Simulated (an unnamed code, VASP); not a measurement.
ScB2Sb3: VASP beside the unnamed code

```
Sc B Sb
1.0
     3.38091    0.00000    0.00000
     0.00000    3.38091    0.00000
     0.00000    0.00000   10.24939
Sc B Sb
1 2 3
Direct
  0.50000 0.50000 0.12627
  0.00000 0.00000 0.96800
  0.50000 0.50000 0.63863
  0.00000 0.00000 0.59368
  0.00000 0.00000 0.31143
  0.50000 0.50000 0.86200
```

Change from the starting cell: species swapped into the Zr3TiCu2 type (P4mm, No. 99).

Alike in both runs: task single point; functional PBE; k mesh 6 × 6 × 2; occupations gaussian, width 0.1 eV; collinear spin.

|  | VASP | unnamed code |
| --- | --- | --- |
| version | VASP 6.6.1 | unnamed code |
| potentials or method | VASP PAW PBE potentials, release 64 (Sc_sv, B, Sb) | scalar-relativistic, plane waves, PAW |
| plane-wave cutoff (eV) | 520 | 420 |
| valence electrons in the cell | 32 | 62 |

The unnamed code gave:

```
gap on the k mesh at the Fermi level (eV)                     : none
pressure (GPa)                                                : 0.0
traceless stress, the component that is largest in VASP (GPa) : -0.12
rms of the force components (eV/Å)                            : 0.004
net moment per atom (μB)                                      : 0.00
```

Q: What did VASP give for the same quantities?

A: gap on the k mesh at the Fermi level (eV): none; pressure (GPa): 0.1; traceless stress, the component that is largest in VASP (GPa): -0.07; rms of the force components (eV/Å): 0.012; net moment per atom (μB): 0.00.

Atom by atom the forces differ by 0.012 eV/Å (rms over components). A gap of «none» marks a metal or a gap that the smearing closes. VASP's potentials hold 32 valence electrons a cell and the unnamed code's 62, so a difference there can come from the potentials and not from the codes. The unnamed code's warnings: seeded moment not kept.

Neither program's run includes spin-orbit coupling.

Time and hardware:

- unnamed code: 27 s of wall time on 1 thread of an Intel Xeon at 2.7 GHz, started by `dft run input.yaml --threads 1 --pin off --max-ram 2560MiB --backend cpu --events-out ev --progress --plain --runs-dir out`.

Each run was timed once on a host shared with other jobs, which can slow it. A time includes anything else that the run computed. The unnamed code was a development build. These times show the scale of the cost.
